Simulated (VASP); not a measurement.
# Te2Mo2Pt (P4/mmm) in VASP: single point with PBE

Aim: the single point of Te2Mo2Pt with PBE.

Program: VASP 6.6.1. These are calculated values, not measurements. Logs are shortened: lines on timing, memory, paths and dates and some standing lists are left out, and cuts for length are marked.

## 1. The cell of the first run

It takes space group P4/mmm (No. 123, tetragonal). Conventional cell: a = 5.143 Å, b = 5.143 Å, c = 5.118 Å, α = 90.00°, β = 90.00°, γ = 90.00°. Te (site symmetry mmm) has 2 Mo at 2.56 Å and 2 Pt at 2.57 Å within 3.4 Å. Within 3.4 Å of Mo (site symmetry mmm) lie 2 Te at 2.56 Å. Within 3.4 Å of Pt (site symmetry 4/mmm) lie 4 Te at 2.57 Å.

The cell was generated, and may not be a known phase.

## 2. Single point, PBE

INCAR reads:

```
SYSTEM = Te2Mo2Pt
PREC = Accurate
ENCUT = 500
EDIFF = 1E-6
ISMEAR = 0
SIGMA = 0.2
LREAL = .False.
LASPH = .True.
NELM = 120
ALGO = Normal
ISIF = 2
LWAVE = .False.
LCHARG = .False.
GGA = PE
NBANDS = 33
GGA_COMPAT = .False.
```

KPOINTS reads:

```
Automatic mesh
0
Gamma
  3 3 4
  0 0 0
```

POSCAR reads:

```
Te2Mo2Pt
1.0
    5.1429273319      0.0000000000      0.0000000000
    0.0000000000      5.1429273319      0.0000000000
    0.0000000000      0.0000000000      5.1175112541
Te Mo Pt
2 2 1
Direct
    0.0000000000      0.5000000000      0.0000000000
    0.5000000000      0.0000000000      0.0000000000
    0.0000000000      0.5000000000      0.5000000000
    0.5000000000      0.0000000000      0.5000000000
    0.0000000000      0.0000000000      0.0000000000
```

Potentials or basis: VASP PAW PBE potentials, release 64 (Te, Mo_sv, Pt).

Launch:

```
$ cat potpaw_PBE.64/Te/POTCAR potpaw_PBE.64/Mo_sv/POTCAR potpaw_PBE.64/Pt/POTCAR > POTCAR
$ mpirun -np 1 vasp_std > vasp.out
```

OUTCAR:

```text
SYSTEM = Te2Mo2Pt
   PREC = Accurate
   ENCUT = 500
   EDIFF = 1E-6
   ISMEAR = 0
   LREAL = .False.
   LASPH = .True.
   NELM = 120
   ISIF = 2
   GGA = PE

 ion  position               nearest neighbor table
   1  0.000  0.500  0.000-   3 2.56   3 2.56   5 2.57   5 2.57   2 3.64   2 3.64   2 3.64   2 3.64

   2  0.500  0.000  0.000-   4 2.56   4 2.56   5 2.57   5 2.57   1 3.64   1 3.64   1 3.64   1 3.64

   3  0.000  0.500  0.500-   1 2.56   1 2.56
   4  0.500  0.000  0.500-   2 2.56   2 2.56
   5  0.000  0.000  0.000-   1 2.57   2 2.57   1 2.57   2 2.57

  LATTYP: Found a simple tetragonal cell.
 ALAT       =     5.1429273319
 C/A-ratio  =     0.9950580523

  Lattice vectors:

 A1 = (   5.1429273319,   0.0000000000,   0.0000000000)
 A2 = (   0.0000000000,   5.1429273319,   0.0000000000)
 A3 = (   0.0000000000,   0.0000000000,   5.1175112541)

Analysis of symmetry for initial positions (statically):
=====================================================================
 Subroutine PRICEL returns:
 Original cell was already a primitive cell.

 Routine SETGRP: Setting up the symmetry group for a
 simple tetragonal supercell.

 Subroutine GETGRP returns: Found 16 space group operations
 (whereof 16 operations were pure point group operations)
 out of a pool of 16 trial point group operations.

The static configuration has the point symmetry D_4h.

Analysis of symmetry for dynamics (positions and initial velocities):
=====================================================================
 Subroutine PRICEL returns:
 Original cell was already a primitive cell.

 Routine SETGRP: Setting up the symmetry group for a
 simple tetragonal supercell.

 Subroutine GETGRP returns: Found 16 space group operations
 (whereof 16 operations were pure point group operations)
 out of a pool of 16 trial point group operations.

The dynamic configuration has the point symmetry D_4h.

 Subroutine INISYM returns: Found 16 space group operations
 (whereof 16 operations are pure point group operations),
 and found     1 'primitive' translations

----------------------------------------------------------------------------------------

                                     Primitive cell

  volume of cell :     135.3566

  direct lattice vectors                    reciprocal lattice vectors
     5.142927332  0.000000000  0.000000000     0.194441791  0.000000000  0.000000000
     0.000000000  5.142927332  0.000000000     0.000000000  0.194441791  0.000000000
     0.000000000  0.000000000  5.117511254     0.000000000  0.000000000  0.195407484

  length of vectors
     5.142927332  5.142927332  5.117511254     0.194441791  0.194441791  0.195407484

  position of ions in fractional coordinates (direct lattice)
     0.000000000  0.500000000  0.000000000
     0.500000000  0.000000000  0.000000000
     0.000000000  0.500000000  0.500000000
     0.500000000  0.000000000  0.500000000
     0.000000000  0.000000000  0.000000000

  ion indices of the primitive-cell ions
   primitive index   ion index
                 1           1
                 2           2
                 3           3
                 4           4
                 5           5

----------------------------------------------------------------------------------------

 KPOINTS: Automatic mesh

Automatic generation of k-mesh.
 Grid dimensions read from file:
 generate k-points for:    3    3    4

 Generating k-lattice:

  Cartesian coordinates                     Fractional coordinates (reciprocal lattice)
     0.064813930  0.000000000  0.000000000     0.333333333  0.000000000  0.000000000
     0.000000000  0.064813930  0.000000000     0.000000000  0.333333333  0.000000000
     0.000000000  0.000000000  0.048851871     0.000000000  0.000000000  0.250000000

  Length of vectors
     0.064813930  0.064813930  0.048851871

  Shift w.r.t. Gamma in fractional coordinates (k-lattice)
     0.000000000  0.000000000  0.000000000

 Subroutine IBZKPT returns following result:
 ===========================================

 Found      9 irreducible k-points:

 Following reciprocal coordinates:
            Coordinates               Weight
  0.000000  0.000000  0.000000      1.000000
  0.333333  0.000000  0.000000      4.000000
  0.333333  0.333333  0.000000      4.000000
  0.000000  0.000000  0.250000      2.000000
  0.333333  0.000000  0.250000      8.000000
  0.333333  0.333333  0.250000      8.000000
  0.000000  0.000000  0.500000      1.000000
  0.333333  0.000000  0.500000      4.000000
  0.333333  0.333333  0.500000      4.000000
   k-points           NKPTS =      9   k-points in BZ     NKDIM =      9   number of bands    NBANDS=     33
   number of dos      NEDOS =    301   number of ions     NIONS =      5
   total plane-waves  NPLWV =  64000
   dimension x,y,z NGX =    40 NGY =   40 NGZ =   40
   dimension x,y,z NGXF=    80 NGYF=   80 NGZF=   80
   ions per type =               2   2   1
   NGX,Y,Z   is equivalent  to a cutoff of  12.93, 12.93, 12.99 a.u.
   NGXF,Y,Z  is equivalent  to a cutoff of  25.86, 25.86, 25.99 a.u.
 SYSTEM =  Te2Mo2Pt
   PREC   = accura    normal or accurate (medium, high low for compatibility)
   ISTART =      0    job   : 0-new  1-cont  2-samecut
   ICHARG =      2    charge: 1-file 2-atom 10-const
   ISPIN  =      1    spin polarized calculation?
   LNONCOLLINEAR =      F non collinear calculations
   LSORBIT =      F    spin-orbit coupling
   LASPH  =      T    aspherical Exc in radial PAW
   ENCUT  =  500.0 eV  36.75 Ry    6.06 a.u.   9.38  9.38  9.33*2*pi/ulx,y,z
   NELM   =    120;   NELMIN=  2; NELMDL= -5     # of ELM steps
   EDIFF  = 0.1E-05   stopping-criterion for ELM
   LREAL  =      F    real-space projection
   EDIFFG = 0.1E-04   stopping-criterion for IOM
   NSW    =      0    number of steps for IOM
   IBRION =     -1    ionic relax: 0-MD 1-quasi-New 2-CG
   NFREE  =      0    steps in history (QN), initial steepest desc. (CG)
   ISIF   =      2    stress and relaxation
   ISYM   =      2    0-nonsym 1-usesym 2-fastsym
   POTIM  = 0.5000    time-step for ionic-motion
   TEBEG  =    0.0;   TEEND  =   0.0 temperature during run
   PSTRESS=    0.0 pullay stress
   NELECT =      50.0000    total number of electrons
   NUPDOWN=      -1.0000    fix difference up-down
   EMIN   =  10.00;   EMAX   =-10.00  energy-range for DOS
   EFERMI =   0.00;   METHOD = LEGACY
   ISMEAR =     0;   SIGMA  =   0.20  broadening in eV -4-tet -1-fermi 0-gaus
   EFERMI_NEDOS =   21; number of points for ismear=-14 and -15
   IALGO  =     38    algorithm
   IMIX   =      4    mixing-type and parameters
     AMIX     =   0.40;   BMIX     =  1.00
     AMIX_MAG =   1.60;   BMIX_MAG =  1.00
  volume/ion in A,a.u.               =      27.07       182.69
  Fermi-wavevector in a.u.,A,eV,Ry     =   1.174641  2.219749 18.773051  1.379780
  Thomas-Fermi vector in A             =   2.311034
   LORBIT       =      0    0 simple, 1 ext, 2 COOP (PROOUT), +10 PAW based schemes
   GGA     = PE    functional components
   LHFCALC =     F    Hartree Fock is set to
   AEXX    =    0.0000 exact exchange contribution
   IVDW    =     0    specifies the selected vdW correction
   LEPSILON=     F    determine dielectric tensor
   LRPA    =     F    only Hartree local field effects (RPA)
 non-spin polarized calculation
 Gauss-broadening in eV      SIGMA  =   0.20
  energy-cutoff  :      500.00
  volume of cell :      135.36
 maximum number of plane-waves:      3455
 NGX is ok and might be reduce to    40

 number of electron      49.9999989 magnetization

 Free energy of the ion-electron system (eV)
  ---------------------------------------------------
  ext. energy  EPLUGINS =         0.00000000
  ---------------------------------------------------
  free energy    TOTEN  =       -27.08958300 eV

  energy without entropy =      -26.93865395  energy(sigma->0) =      -27.01411847

 E-fermi :   6.4379     XC(G=0): -10.0435

 val. band max:        6.4335921052   @ k =   0.3333   0.0000   0.0000
 cond. band min:       6.4601379606   @ k =   0.3333   0.0000   0.0000
 fundamental gap:      0.0265458553
 Fermi energy:         6.4379092671

 k-point     1 :       0.0000    0.0000    0.0000
  band No.  band energies     occupation
      1     -54.5999      2.00000
      2     -54.5951      2.00000
      3     -28.7405      2.00000
      4     -28.7319      2.00000
      5     -28.7014      2.00000
      6     -28.7014      2.00000
[... 25 lines left out ...]
     32       7.9159      0.00000
     33       8.7158      0.00000

 k-point     2 :       0.3333    0.0000    0.0000
  band No.  band energies     occupation
      1     -54.5987      2.00000
      2     -54.5963      2.00000
      3     -28.7383      2.00000
      4     -28.7340      2.00000
      5     -28.6973      2.00000
      6     -28.6969      2.00000
[... 25 lines left out ...]
     32       8.3616      0.00000
     33       9.4214      0.00000

 k-point     3 :       0.3333    0.3333    0.0000
  band No.  band energies     occupation
      1     -54.5981      2.00000
      2     -54.5969      2.00000
      3     -28.7372      2.00000
      4     -28.7351      2.00000
      5     -28.7148      2.00000
      6     -28.6772      2.00000
[... 25 lines left out ...]
     32       9.2690      0.00000
     33      10.1818      0.00000

 k-point     4 :       0.0000    0.0000    0.2500
  band No.  band energies     occupation
      1     -54.6003      2.00000
      2     -54.5955      2.00000
      3     -28.7374      2.00000
      4     -28.7286      2.00000
      5     -28.7011      2.00000
      6     -28.7011      2.00000
[... 133 lines left out ...]
     32       9.5117      0.00000
     33       9.7816      0.00000

 k-point     8 :       0.3333    0.0000    0.5000
  band No.  band energies     occupation
      1     -54.5994      2.00000
      2     -54.5970      2.00000
      3     -28.7320      2.00000
      4     -28.7275      2.00000
      5     -28.6966      2.00000
      6     -28.6963      2.00000
[... 25 lines left out ...]
     32      10.3897      0.00000
     33      10.9536      0.00000

 k-point     9 :       0.3333    0.3333    0.5000
  band No.  band energies     occupation
      1     -54.5988      2.00000
      2     -54.5976      2.00000
      3     -28.7308      2.00000
      4     -28.7286      2.00000
      5     -28.7141      2.00000
      6     -28.6765      2.00000
[... 25 lines left out ...]
     32       9.9456      0.00000
     33      10.0764      0.00000

------------------------ aborting loop because EDIFF is reached ----------------------------------------

  FORCE on cell =-STRESS in cart. coord.  units (eV):
  Direction    XX          YY          ZZ          XY          YZ          ZX
  --------------------------------------------------------------------------------------
  -------------------------------------------------------------------------------------
  Total       -0.0819484     -0.0819484      0.0445402      0.0000000      0.0000000     -0.0000000
  in kB       -0.9699989     -0.9699989      0.5272096      0.0000000      0.0000000     -0.0000000
  external PRESSURE =      -0.4709294 kB  Pullay stress =       0.0000000 kB

 VOLUME and BASIS-vectors are now :
 -----------------------------------------------------------------------------
  energy-cutoff  :      500.00
  volume of cell :      135.36
      direct lattice vectors                 reciprocal lattice vectors
     5.142927332  0.000000000  0.000000000     0.194441791  0.000000000  0.000000000
     0.000000000  5.142927332  0.000000000     0.000000000  0.194441791  0.000000000
     0.000000000  0.000000000  5.117511254     0.000000000  0.000000000  0.195407484

 POSITION                                       TOTAL-FORCE (eV/Angst)
 -----------------------------------------------------------------------------------
      0.00000      2.57146      0.00000         0.000000      0.000000      0.000000
      2.57146      0.00000      0.00000         0.000000      0.000000      0.000000
      0.00000      2.57146      2.55876         0.000000      0.000000      0.000000
      2.57146      0.00000      2.55876         0.000000      0.000000      0.000000
      0.00000      0.00000      0.00000         0.000000      0.000000      0.000000
 -----------------------------------------------------------------------------------
    total drift:                               -0.000000      0.000000     -0.000000

  FREE ENERGIE OF THE ION-ELECTRON SYSTEM (eV)
  ---------------------------------------------------
  free  energy   TOTEN  =       -27.0895829958 eV

  energy  without entropy=      -26.9386539519  energy(sigma->0) =      -27.01411847
```

Run time: 53 s. Hardware: 1 thread of Intel Xeon 8481C, shared host; peak memory 0.25 GiB.

Results:

```
Free energy            : -27.0896 eV
Pressure               : 0.0 GPa
Band gap on the k mesh : zero (bands 25 and 26 overlap by 0.88 eV)
```

Caveat: the k points lie up to 0.41 Å⁻¹ apart, too coarse for converged energies and pressures of a metal; spin-orbit coupling is left out, which moves the levels of the heavy elements.

The gap in the log of VASP goes by the Fermi energy; the results here count the filled bands.